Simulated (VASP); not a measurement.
Crystal: MoS2.

```
Mo S
1.0
     3.25000    0.00000    0.00000
    -1.62500    2.81458    0.00000
     0.00000    0.00000   13.20000
Mo S
2 4
Direct
  0.33333 0.66667 0.25000
  0.66667 0.33333 0.75000
  0.33333 0.66667 0.63000
  0.66667 0.33333 0.13000
  0.66667 0.33333 0.37000
  0.33333 0.66667 0.87000
```

```yaml
Program: VASP 6.6.1
Task: relaxation of cell and atoms
Functional: PBE
Dispersion: D3(BJ)
Potentials_or_basis: VASP PAW PBE potentials, release 64 (Mo_sv, S)
Cutoff: 500 eV
k_mesh: 5 × 5 × 2
Occupations: fermi-dirac, width 0.02 eV
Spin: no spin polarisation
```

At the start: pressure -9.3 GPa; volume 20.12 Å³/atom.

Problem. How do energy, volume and symmetry change on relaxing?

Solution. Over 21 steps the energy falls by 61.0 meV/atom and the volume is 17.26 Å³/atom (-14.2 %); space group P6_3/mmc (No. 194, to 0.1 Å) before and after.

The path:
```
step  energy change (eV)  largest force (eV/Å)  pressure (GPa)  volume (Å³)
   1              0.0000                0.7668           -9.31       120.75
   2              0.5983                3.1459           22.05       101.44
   3             -0.2581                0.3890           -0.80       113.35
   4             -0.2583                0.4247           -0.52       113.15
   5             -0.2868                0.1497           -0.29       111.61
   6             -0.2871                0.1204           -0.26       111.44
   7             -0.2962                0.1399           -0.08       110.72
   8             -0.3206                0.2034            0.54       108.57
   9             -0.3479                0.3422            2.17       104.29
  10             -0.3473                0.3853            2.88       102.77
  11             -0.3494                0.3602            2.74       102.69
  12             -0.3546                0.2848            2.33       102.44
  13             -0.3595                0.1351            1.56       101.95
  14             -0.3596                0.1066            1.42       101.86
  15             -0.3610                0.0908            1.23       102.07
  16             -0.3642                0.0434            0.68       102.69
  17             -0.3654                0.0513           -0.36       103.94
  18             -0.3657                0.0206           -0.04       103.54
  19             -0.3657                0.0182           -0.01       103.50
  20             -0.3657                0.0150            0.00       103.52
  21             -0.3658                0.0056            0.01       103.57
```

Final structure:
```cif
data_structure
_symmetry_space_group_name_H-M 'P 1'
_symmetry_Int_Tables_number 1
_cell_length_a 3.1477
_cell_length_b 3.1477
_cell_length_c 12.0697
_cell_angle_alpha 90.000
_cell_angle_beta 90.000
_cell_angle_gamma 120.000
_cell_volume 103.57
loop_
_atom_site_label
_atom_site_type_symbol
_atom_site_fract_x
_atom_site_fract_y
_atom_site_fract_z
_atom_site_occupancy
Mo1 Mo 0.33333 0.66667 0.25000 1
Mo2 Mo 0.66667 0.33333 0.75000 1
S1 S 0.33333 0.66667 0.62025 1
S2 S 0.66667 0.33333 0.12025 1
S3 S 0.66667 0.33333 0.37975 1
S4 S 0.33333 0.66667 0.87975 1
```

Caveat: the k points lie up to 0.46 Å⁻¹ apart in the final cell.

The PBE+D3(BJ) cell relaxation behind this (6 atoms in its input) took 9.2 min of wall time on one MPI rank of Intel Xeon 8259CL. Launch command: `mpirun -np 1 vasp_std > vasp.out`. The host was shared with other jobs, which can slow a run.
